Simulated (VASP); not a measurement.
# PbF2 in VASP: notebook

Runs on PbF2. Level: PBE. Tasks: single point.

Program: VASP 6.6.1. These are calculated values, not measurements. Logs are shortened: lines on timing, memory, paths and dates and some standing lists are left out, and cuts for length are marked.

### Step 1. The cell of the first run

The typed cell holds 3 atoms: a = 4.244 Å, b = 4.244 Å, c = 4.244 Å, α = 59.97°, β = 59.97°, γ = 59.97°.

### Step 2. Single point, PBE (atom 1 (Pb) moved 0.05 Å along x)

Input file INCAR:

```
ALGO = Normal
EDIFF = 1E-6
ENCUT = 520
GGA = PE
ISIF = 2
ISMEAR = 0
LASPH = T
LCHARG = F
LREAL = F
LWAVE = F
NBANDS = 21
NELM = 100
PREC = Accurate
SIGMA = 0.05
```

Input file KPOINTS:

```
k-points
0
Gamma
  10 10 10
```

Input file POSCAR:

```
PbF2
1.0
    2.1210841894      1.2246085277      3.4660246807
   -2.1210841894      1.2246085277      3.4660246807
    0.0000000000     -2.4492170554      3.4660246807
Pb F
1 2
Direct
    0.0117864251     -0.0117864251      0.0000000000
    0.2499510902      0.2499510902      0.2499510902
    0.7500489098      0.7500489098      0.7500489098
```

Potentials or basis: VASP PAW PBE potentials, release 64 (Pb_d, F).

Started as:

```console
> cat potpaw_PBE.64/Pb_d/POTCAR potpaw_PBE.64/F/POTCAR > POTCAR
> mpirun -np 1 vasp_std > vasp.out
```

OUTCAR:

```text
EDIFF = 1E-6
   ENCUT = 520
   GGA = PE
   ISIF = 2
   ISMEAR = 0
   LASPH = T
   LREAL = F
   NELM = 100
   PREC = Accurate

 ion  position               nearest neighbor table
   1  0.012  0.988  0.000-   3 2.56   2 2.56   2 2.60   3 2.60   2 2.60   3 2.60   3 2.64   2 2.64

   2  0.250  0.250  0.250-   1 2.56   1 2.60   1 2.60   1 2.64
   3  0.750  0.750  0.750-   1 2.56   1 2.60   1 2.60   1 2.64

  LATTYP: Found a trigonal (rhomboedric) cell.
 ALAT       =     4.2440536368
 COS(alpha) =     0.5004441130

  Lattice vectors:

 A1 = (   2.1210841894,   1.2246085277,   3.4660246807)
 A2 = (  -2.1210841894,   1.2246085277,   3.4660246807)
 A3 = (   0.0000000000,  -2.4492170554,   3.4660246807)

Analysis of symmetry for initial positions (statically):
=====================================================================
 Subroutine PRICEL returns:
 Original cell was already a primitive cell.

 Routine SETGRP: Setting up the symmetry group for a
 trigonal (rhombohedral) supercell.

 Subroutine GETGRP returns: Found  2 space group operations
 (whereof  2 operations were pure point group operations)
 out of a pool of 12 trial point group operations.

The static configuration has the point symmetry C_2 .

Analysis of symmetry for dynamics (positions and initial velocities):
=====================================================================
 Subroutine PRICEL returns:
 Original cell was already a primitive cell.

 Routine SETGRP: Setting up the symmetry group for a
 trigonal (rhombohedral) supercell.

 Subroutine GETGRP returns: Found  2 space group operations
 (whereof  2 operations were pure point group operations)
 out of a pool of 12 trial point group operations.

The dynamic configuration has the point symmetry C_2 .

 Subroutine INISYM returns: Found  2 space group operations
 (whereof  2 operations are pure point group operations),
 and found     1 'primitive' translations

----------------------------------------------------------------------------------------

                                     Primitive cell

  volume of cell :      54.0179

  direct lattice vectors                    reciprocal lattice vectors
     2.121084189  1.224608528  3.466024681     0.235728503  0.136097914  0.096171656
    -2.121084189  1.224608528  3.466024681    -0.235728503  0.136097914  0.096171656
     0.000000000 -2.449217055  3.466024681     0.000000000 -0.272195829  0.096171656

  length of vectors
     4.244053637  4.244053637  4.244053637     0.288685914  0.288685914  0.288685914

  position of ions in fractional coordinates (direct lattice)
     0.011786425  0.988213575  1.000000000
     0.249951090  0.249951090  0.249951090
     0.750048910  0.750048910  0.750048910

  ion indices of the primitive-cell ions
   primitive index   ion index
                 1           1
                 2           2
                 3           3

----------------------------------------------------------------------------------------

 KPOINTS: k-points

Automatic generation of k-mesh.
 Grid dimensions read from file:
 generate k-points for:   10   10   10

 Generating k-lattice:

  Cartesian coordinates                     Fractional coordinates (reciprocal lattice)
     0.023572850  0.013609791  0.009617166     0.100000000  0.000000000 -0.000000000
    -0.023572850  0.013609791  0.009617166     0.000000000  0.100000000 -0.000000000
     0.000000000 -0.027219583  0.009617166    -0.000000000 -0.000000000  0.100000000

  Length of vectors
     0.028868591  0.028868591  0.028868591

  Shift w.r.t. Gamma in fractional coordinates (k-lattice)
     0.000000000  0.000000000  0.000000000

 Subroutine IBZKPT returns following result:
 ===========================================

 Found    282 irreducible k-points:

 Following reciprocal coordinates:
            Coordinates               Weight
  0.000000  0.000000  0.000000      1.000000
  0.100000  0.000000  0.000000      4.000000
  0.000000  0.000000  0.100000      2.000000
  0.200000  0.000000  0.000000      4.000000
  0.000000  0.000000  0.200000      2.000000
  0.300000  0.000000  0.000000      4.000000
[... 16 lines left out ...]
  0.500000  0.100000  0.000000      4.000000
  0.500000  0.000000 -0.100000      4.000000
 [... further k-points ...]
   k-points           NKPTS =    282   k-points in BZ     NKDIM =    282   number of bands    NBANDS=     21
   number of dos      NEDOS =    301   number of ions     NIONS =      3
   total plane-waves  NPLWV =  32768
   dimension x,y,z NGX =    32 NGY =   32 NGZ =   32
   dimension x,y,z NGXF=    64 NGYF=   64 NGZF=   64
   ions per type =               1   2
   NGX,Y,Z   is equivalent  to a cutoff of  12.53, 12.53, 12.53 a.u.
   NGXF,Y,Z  is equivalent  to a cutoff of  25.07, 25.07, 25.07 a.u.
 SYSTEM =  unknown system
   PREC   = accura    normal or accurate (medium, high low for compatibility)
   ISTART =      0    job   : 0-new  1-cont  2-samecut
   ICHARG =      2    charge: 1-file 2-atom 10-const
   ISPIN  =      1    spin polarized calculation?
   LNONCOLLINEAR =      F non collinear calculations
   LSORBIT =      F    spin-orbit coupling
   LASPH  =      T    aspherical Exc in radial PAW
   ENCUT  =  520.0 eV  38.22 Ry    6.18 a.u.   7.89  7.89  7.89*2*pi/ulx,y,z
   NELM   =    100;   NELMIN=  2; NELMDL= -5     # of ELM steps
   EDIFF  = 0.1E-05   stopping-criterion for ELM
   LREAL  =      F    real-space projection
   EDIFFG = 0.1E-04   stopping-criterion for IOM
   NSW    =      0    number of steps for IOM
   IBRION =     -1    ionic relax: 0-MD 1-quasi-New 2-CG
   NFREE  =      0    steps in history (QN), initial steepest desc. (CG)
   ISIF   =      2    stress and relaxation
   ISYM   =      2    0-nonsym 1-usesym 2-fastsym
   POTIM  = 0.5000    time-step for ionic-motion
   TEBEG  =    0.0;   TEEND  =   0.0 temperature during run
   PSTRESS=    0.0 pullay stress
   NELECT =      28.0000    total number of electrons
   NUPDOWN=      -1.0000    fix difference up-down
   EMIN   =  10.00;   EMAX   =-10.00  energy-range for DOS
   EFERMI =   0.00;   METHOD = LEGACY
   ISMEAR =     0;   SIGMA  =   0.05  broadening in eV -4-tet -1-fermi 0-gaus
   EFERMI_NEDOS =   21; number of points for ismear=-14 and -15
   IALGO  =     38    algorithm
   IMIX   =      4    mixing-type and parameters
     AMIX     =   0.40;   BMIX     =  1.00
     AMIX_MAG =   1.60;   BMIX_MAG =  1.00
  volume/ion in A,a.u.               =      18.01       121.51
  Fermi-wavevector in a.u.,A,eV,Ry     =   1.315068  2.485118 23.529961  1.729403
  Thomas-Fermi vector in A             =   2.445276
   LORBIT       =      0    0 simple, 1 ext, 2 COOP (PROOUT), +10 PAW based schemes
   GGA     = PE    functional components
   LHFCALC =     F    Hartree Fock is set to
   AEXX    =    0.0000 exact exchange contribution
   IVDW    =     0    specifies the selected vdW correction
   LEPSILON=     F    determine dielectric tensor
   LRPA    =     F    only Hartree local field effects (RPA)
 non-spin polarized calculation
 Gauss-broadening in eV      SIGMA  =   0.05
  energy-cutoff  :      520.00
  volume of cell :       54.02
 maximum number of plane-waves:      1474
   NGX = 15   NGY = 15   NGZ = 15

 number of electron      28.0000030 magnetization

 Free energy of the ion-electron system (eV)
  ---------------------------------------------------
  ext. energy  EPLUGINS =         0.00000000
  ---------------------------------------------------
  free energy    TOTEN  =       -14.34964152 eV

  energy without entropy =      -14.34964152  energy(sigma->0) =      -14.34964152

 E-fermi :   1.7703     XC(G=0):  -9.2232

 val. band max:        1.4398457335   @ k =  -0.2000   0.5000   0.2000
 cond. band min:       5.8661435579   @ k =   0.5000   0.0000   0.5000
 fundamental gap:      4.4262978244
 Fermi energy:         1.7702526336

 k-point     1 :       0.0000    0.0000    0.0000
  band No.  band energies     occupation
      1     -19.3621      2.00000
      2     -18.8050      2.00000
      3     -12.9549      2.00000
      4     -12.9545      2.00000
      5     -12.9526      2.00000
      6     -12.9126      2.00000
[... 13 lines left out ...]
     20      16.5123      0.00000
     21      18.6813      0.00000

 k-point     2 :       0.1000    0.0000    0.0000
  band No.  band energies     occupation
      1     -19.3446      2.00000
      2     -18.8203      2.00000
      3     -12.9515      2.00000
      4     -12.9510      2.00000
      5     -12.9348      2.00000
      6     -12.9125      2.00000
[... 13 lines left out ...]
     20      16.2162      0.00000
     21      18.3671      0.00000

 k-point     3 :       0.0000    0.0000    0.1000
  band No.  band energies     occupation
      1     -19.3446      2.00000
      2     -18.8203      2.00000
      3     -12.9514      2.00000
      4     -12.9512      2.00000
      5     -12.9345      2.00000
      6     -12.9125      2.00000
[... 13 lines left out ...]
     20      16.2151      0.00000
     21      18.3729      0.00000

 k-point     4 :       0.2000    0.0000    0.0000
  band No.  band energies     occupation
      1     -19.2963      2.00000
      2     -18.8633      2.00000
      3     -12.9446      2.00000
      4     -12.9442      2.00000
      5     -12.9100      2.00000
      6     -12.9093      2.00000
[... 13 lines left out ...]
     20      15.7348      0.00000
     21      17.4632      0.00000

 k-point     5 :       0.0000    0.0000    0.2000
  band No.  band energies     occupation
      1     -19.2963      2.00000
      2     -18.8633      2.00000
      3     -12.9442      2.00000
      4     -12.9441      2.00000
      5     -12.9102      2.00000
      6     -12.9098      2.00000
[... 13 lines left out ...]
     20      15.7366      0.00000
     21      17.4625      0.00000
[... 382 lines left out ...]
     20      15.8620      0.00000
     21      16.5608      0.00000

 k-point    22 :       0.1000    0.0000    0.4000
  band No.  band energies     occupation
      1     -19.1713      2.00000
      2     -18.9740      2.00000
      3     -12.9372      2.00000
      4     -12.9352      2.00000
      5     -12.8955      2.00000
      6     -12.8897      2.00000
[... 13 lines left out ...]
     20      15.8650      0.00000
     21      16.5537      0.00000

 k-point    23 :       0.5000    0.1000    0.0000
  band No.  band energies     occupation
      1     -19.1070      2.00000
      2     -19.0336      2.00000
      3     -12.9382      2.00000
      4     -12.9377      2.00000
      5     -12.8860      2.00000
      6     -12.8834      2.00000
[... 13 lines left out ...]
     20      15.9029      0.00000
     21      16.2985      0.00000

 k-point    24 :       0.5000    0.0000   -0.1000
  band No.  band energies     occupation
      1     -19.1070      2.00000
      2     -19.0336      2.00000
      3     -12.9391      2.00000
      4     -12.9369      2.00000
      5     -12.8861      2.00000
      6     -12.8833      2.00000
[... 13 lines left out ...]
     20      15.8988      0.00000
     21      16.3033      0.00000

 [... further k-points ...]
[... 5 lines left out ...]
  --------------------------------------------------------------------------------------
  -------------------------------------------------------------------------------------
  Total       -0.0374523     -0.0532991     -0.0637262      0.0000000      0.0028833      0.0000000
  in kB       -1.1108399     -1.5808553     -1.8901261      0.0000000      0.0855199      0.0000000
  external PRESSURE =      -1.5272738 kB  Pullay stress =       0.0000000 kB

 VOLUME and BASIS-vectors are now :
 -----------------------------------------------------------------------------
  energy-cutoff  :      520.00
  volume of cell :       54.02
      direct lattice vectors                 reciprocal lattice vectors
     2.121084189  1.224608528  3.466024681     0.235728503  0.136097914  0.096171656
    -2.121084189  1.224608528  3.466024681    -0.235728503  0.136097914  0.096171656
     0.000000000 -2.449217055  3.466024681     0.000000000 -0.272195829  0.096171656

 POSITION                                       TOTAL-FORCE (eV/Angst)
 -----------------------------------------------------------------------------------
     -2.07108      1.22461      3.46602        -0.055452      0.000000     -0.000000
      0.00000      0.00000      2.59901         0.027726     -0.002933     -0.001656
      0.00000      0.00000      7.79906         0.027726      0.002933      0.001656
 -----------------------------------------------------------------------------------
    total drift:                                0.000304     -0.000000      0.000000

  FREE ENERGIE OF THE ION-ELECTRON SYSTEM (eV)
  ---------------------------------------------------
  free  energy   TOTEN  =       -14.3496415238 eV

  energy  without entropy=      -14.3496415238  energy(sigma->0) =      -14.34964152
```

Wall time 81 s (1 thread of Intel Xeon 6975P-C (Granite Rapids), shared host); peak memory 0.39 GiB.

What came out:

- Free energy: -14.3496 eV
- Pressure: -0.2 GPa
- Largest force: 0.055 eV/Å
- Band gap on the k mesh: 4.43 eV (least direct gap 4.56 eV)

Forces on the atoms (eV/Å):
```
Pb  -0.055  0.000  0.000
F    0.028 -0.003 -0.002
F    0.028  0.003  0.002
```

Caveat: the cell differs from its parent crystal (atom 1 (Pb) moved 0.05 Å along x); spin-orbit coupling is left out, which moves the levels of the heavy elements.

### Step 3. Single point, PBE

Input file INCAR:

```
SYSTEM = PbF2
PREC = Accurate
ENCUT = 520
EDIFF = 1E-6
ISMEAR = 0
SIGMA = 0.05
LREAL = .False.
LASPH = .True.
NELM = 60
ALGO = Normal
ISIF = 2
LWAVE = .False.
LCHARG = .False.
GGA = PE
NBANDS = 21
```

Input file KPOINTS:

```
regular mesh
0
Gamma
  10 10 10
  0 0 0
```

Input file POSCAR:

```
PbF2
1.0
    2.1210841894      1.2592687745      3.4782707660
   -2.1210841894      1.2592687745      3.4782707660
    0.0000000000     -2.4145568086      3.4415325101
Pb F
1 2
Direct
    0.0000000000      0.0000000000      0.0000000000
    0.2499510902      0.2499510902      0.2499510902
    0.7500489098      0.7500489098      0.7500489098
```

Potentials or basis: VASP PAW PBE potentials, release 64 (Pb_d, F).

Started as:

```console
> cat potpaw_PBE.64/Pb_d/POTCAR potpaw_PBE.64/F/POTCAR > POTCAR
> mpirun -np 1 vasp_std > vasp.out
```

Run time: 79 s. Hardware: 1 thread of Intel Xeon 6975P-C (Granite Rapids), shared host; peak memory 0.39 GiB.

It converged, with:

```yaml
Free_energy: -14.3492 eV
Pressure: -0.2 GPa
Largest_force: 0.026 eV/Å
Band_gap_on_the_k_mesh: 4.39 eV (least direct gap 4.54 eV)
```

Forces on the atoms (eV/Å):
```
Pb   0.000  0.000  0.000
F    0.000  0.026  0.000
F    0.000 -0.026  0.000
```

Stress tensor (GPa, compression positive):
```
-0.19  0.00  0.00
 0.00 -0.17 -0.55
 0.00 -0.55 -0.21
```

Levels at points of the mesh, in eV from the valence-band top:
```csv
k point,band 10,band 11,band 12,band 13,band 14,band 15,band 16,band 17,band 18,band 19
"(0.00, 0.00, 0.00)",-2.26,-2.23,-1.83,-1.75,-1.72,6.64,6.71,6.81,10.53,14.92
"(0.50, 0.00, 0.00)",-2.44,-2.42,-1.95,-1.93,-0.03,4.99,7.49,7.60,13.16,13.58
"(0.50, 0.50, 0.00)",-3.24,-1.40,-1.36,-1.35,-0.11,4.43,7.71,7.81,9.02,13.95
"(0.00, 0.00, 0.50)",-2.46,-2.42,-1.95,-1.93,-0.01,5.06,7.50,7.51,13.12,13.58
"(0.50, 0.00, 0.50)",-3.26,-1.41,-1.35,-1.34,-0.18,4.39,7.68,7.80,9.02,14.07
"(0.50, 0.50, 0.50)",-2.46,-2.40,-1.94,-1.93,-0.02,5.01,7.49,7.58,13.14,13.66
```

Caveat: spin-orbit coupling is left out, which moves the levels of the heavy elements.
